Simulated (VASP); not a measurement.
Wanted: the native input for a VASP 6.6.1 run.

* Task: single point
* Functional: PBE
* Dispersion: D3(BJ)
* Potentials or basis: VASP PAW PBE potentials, release 64 (W_sv, Se)
* Cutoff: 520 eV
* k mesh: 12 × 12 × 2
* Occupations: gaussian, width 0.05 eV
* Spin: no spin polarisation
* Dipole correction: no
* Further INCAR settings: ALGO = Normal; EDIFF = 1e-06; NBANDS = 35

The structure of WSe2 lies in POSCAR:

```
WSe2
1.0
    3.3773983872      0.0000000000      0.0000000000
   -1.6886991936      2.9249128020      0.0000000000
    0.0000000000      0.0000000000     12.4049530058
W Se
2 4
Direct
    0.3333333333      0.6666666667      0.2500000000
    0.6666666667      0.3333333333      0.7500000000
    0.3333333333      0.6666666667      0.6182912225
    0.6666666667      0.3333333333      0.1182912225
    0.3333333333      0.6666666667      0.8817087775
    0.6666666667      0.3333333333      0.3817087775
```

This cell differs from its parent crystal: strain +0.030 along x and y, -0.030 along z.

One way to write it, as run:

INCAR

```
ALGO = Normal ; EDIFF = 1E-6
ENCUT = 520 ; GGA = PE
ISIF = 2 ; ISMEAR = 0
IVDW = 12 ; LASPH = True
LCHARG = False ; LREAL = False
LWAVE = False ; NBANDS = 35
NELM = 80 ; PREC = Accurate
SIGMA = 0.05
```

KPOINTS

```
k-points
0
Gamma
  12 12 2
```

Potentials or basis: VASP PAW PBE potentials, release 64 (W_sv, Se).

The run is started by

```bash
$ cat potpaw_PBE.64/W_sv/POTCAR potpaw_PBE.64/Se/POTCAR > POTCAR
$ mpirun -np 1 vasp_std > vasp.out
```

Results of the run:

```
Pressure                   : -2.5 GPa
Largest force              : 0.240 eV/Å
Band gap on the k mesh     : 0.68 eV (least direct gap 1.19 eV)
Dispersion energy per atom : -0.462 eV
```

Caveat: the cell differs from its parent crystal (strain +0.030 along x and y, -0.030 along z); the stress differs along the axes, from -5 to 3 GPa; spin-orbit coupling is left out, which moves the levels of the heavy elements.

Run time: 2.8 min on 1 thread of Intel(R) Xeon(R) Platinum 8259CL CPU @ 2.50GHz (Skylake/Cascade Lake) (shared host), peak memory 0.33 GiB.
